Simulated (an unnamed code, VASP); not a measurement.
# One calculation of Zn, two programs

Contents of POSCAR:

```
Zn
1.0
    4.2335684303      0.0000000000      0.0000000000
   -2.1167842151      3.6663778093      0.0000000000
    0.0000000000      0.0000000000      2.6048297752
Zn
3
Direct
    1.0000000000      0.0000000000      0.0000000000
    0.3333333333      0.6666666667      0.5000000000
    0.6666666667      0.3333333333      0.5000000000
```

Contents of INCAR.step1:

```
SYSTEM = Zn
PREC = Accurate ; ENCUT = 520
ISMEAR = -1 ; SIGMA = 0.1
LREAL = .FALSE. ; LASPH = .TRUE.
NELM = 100 ; NBANDS = 25
GGA = PE ; ALGO = Normal
EDIFF = 1E-4 ; LWAVE = .TRUE.
LCHARG = .FALSE.
```

Contents of INCAR.step2:

```
SYSTEM = Zn
PREC = Accurate ; ENCUT = 520
EDIFF = 1E-6 ; ISMEAR = -1
SIGMA = 0.1 ; LREAL = .FALSE.
LASPH = .TRUE. ; NELM = 100
ALGO = Normal ; ISIF = 2
LWAVE = .FALSE. ; LCHARG = .FALSE.
METAGGA = R2SCAN ; LMIXTAU = .TRUE.
NBANDS = 25 ; ISTART = 1
```

The input KPOINTS:

```
Automatic mesh
0
G
  10 10 13
  0 0 0
```

Input for the unnamed code:

```yaml
crystal:
  lattice:
    - [4.2335684303, 0.0, 0.0]
    - [-2.1167842151, 3.6663778093, 0.0]
    - [0.0, 0.0, 2.6048297752]
  atoms:
    - { symbol: Zn, position: [1.0, 0.0, 0.0] }
    - { symbol: Zn, position: [0.3333333333, 0.6666666667, 0.5] }
    - { symbol: Zn, position: [0.6666666667, 0.3333333333, 0.5] }
hamiltonian:
  xc: r2scan
  pseudopotentials:
    kind: paw
    paw:
      Zn: "pseudopotentials/Zn.paw"
basis:
  ecutwfc: 500
  fft_grid_basis: typed
kpoints:
  mp_grid: { grid: [10, 10, 13], shift: [0, 0, 0] }
magnetization:
  spin_polarized: false
scf:
  occupations: { method: fermi_dirac, width: 0.1 }
  lower_state_search: "off"
output:
  stress: true
```

Alike in both runs: task single point; functional r2SCAN; k mesh 10 × 10 × 13; occupations fermi-dirac, width 0.1 eV; no spin polarisation.

|  | VASP | unnamed code |
| --- | --- | --- |
| version | VASP 6.6.1 | unnamed code |
| potentials or method | VASP PAW PBE potentials, release 64 (Zn) | plane waves (500 eV) with PAW, scalar-relativistic |
| plane-wave cutoff (eV) | 520 | 500 |
| valence electrons in the cell | 36 | 36 |

The unnamed code gave:

```
pressure (GPa)                                                : 8.4
traceless stress, the component that is largest in VASP (GPa) : -0.15
```

Question: What did VASP give for the same quantities?

Answer: Pressure (GPa): 8.9; traceless stress, the component that is largest in VASP (GPa): -0.31.

VASP's potentials were made for PBE, not for r2SCAN. The functional is the same, so the differences come from potentials, cutoffs and numerics.

Time and hardware:

- unnamed code: 19 s of wall time on 1 thread of an Intel Xeon Platinum 8259CL (Skylake/Cascade Lake), started by `dft run input.yaml --threads 1 --pin off --max-ram 3584MiB --backend cpu --events-out ev --progress --plain --runs-dir out`.

Each run was timed once on a host shared with other jobs, which can slow it. A run may also have computed things that aren't shown. The unnamed code was a development build. These times show the scale of the cost.
